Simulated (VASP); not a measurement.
The system is HfOs3.

```
Hf Os
1.0
     3.97356    0.00000    0.00000
     0.00000    3.97356    0.00000
     0.00000    0.00000    3.97356
Hf Os
1 3
Direct
  0.00000 0.00000 0.00000
  0.50000 0.50000 0.00000
  0.50000 0.00000 0.50000
  0.00000 0.50000 0.50000
```

| Quantity | Value |
| --- | --- |
| Program | VASP 6.6.1 |
| Task | relaxation of volume and atoms at fixed shape |
| Functional | LDA |
| Potentials or basis | VASP PAW LDA potentials, release 64 (Hf_pv, Os) |
| Cutoff | 600 eV |
| k mesh | 6 × 6 × 6 |
| Occupations | fermi-dirac, width 0.1 eV |
| Spin | no spin polarisation |

At the start: pressure -13.7 GPa; volume 15.68 Å³/atom.

Problem. Where does the relaxation end?

Solution. Over 4 steps the energy falls by 31.6 meV/atom and the volume is 14.99 Å³/atom (-4.5 %); space group Pm-3m (No. 221, to 0.1 Å) before and after.

The path:
```
step  energy change (eV)  largest force (eV/Å)  pressure (GPa)  volume (Å³)
   1              0.0000                0.0000          -13.69        62.74
   2              1.5474                0.0000           72.10        51.34
   3             -0.1258                0.0000           -0.99        60.09
   4             -0.1263                0.0000           -0.19        59.94
```

Final structure:
```
CELL_PARAMETERS angstrom
3.91362 0.00000 0.00000
0.00000 3.91362 0.00000
0.00000 0.00000 3.91362
ATOMIC_POSITIONS crystal
Hf 0.00000 0.00000 0.00000
Os 0.50000 0.50000 0.00000
Os 0.50000 0.00000 0.50000
Os 0.00000 0.50000 0.50000
```

Timing: the LDA cell relaxation behind this (4 atoms in its input) took 93 s on one MPI rank of Intel Xeon 8481C. The command was `mpirun -np 1 vasp_std > vasp.out`. The host was shared with other jobs.
